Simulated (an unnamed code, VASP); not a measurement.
## Ti in VASP and in the unnamed code

```xyz
4
Lattice="2.0562 -2.0475 0.0000 2.0562 2.0475 0.0000 0.0000 0.0000 8.2731" Properties=species:S:1:pos:R:3 pbc="T T T"
Ti    2.0562   -1.0238    1.0341
Ti    2.0562   -1.0237    5.1707
Ti    2.0562    1.0238    7.2390
Ti    2.0562    1.0237    3.1024
```

Alike in both runs: functional r2SCAN; k mesh 6 × 6 × 4; occupations gaussian, width 0.1 eV; no spin polarisation.

The unnamed code relaxed the structure, and its values are those at the end. VASP's run is a single point on that final structure, the one shown.

|  | VASP | unnamed code |
| --- | --- | --- |
| version | VASP 6.6.1 | unnamed code |
| potentials or method | VASP PAW PBE potentials, release 64 (Ti_sv) | scalar-relativistic, plane waves, PAW |
| plane-wave cutoff (eV) | 520 | 500 |
| valence electrons in the cell | 48 | 48 |

|  | VASP | unnamed code | unnamed code less VASP |
| --- | --- | --- | --- |
| gap on the k mesh at the Fermi level (eV) | none | none | - |
| pressure (GPa) | 0.1 | -0.3 | -0.38 |

VASP's potentials were made for PBE, not for r2SCAN. A gap of «none» marks a metal or a gap that the smearing closes. With one functional, cell and mesh, what is left measures potentials, basis and numerics.

The k mesh is coarse, so the values compare programs but aren't converged.
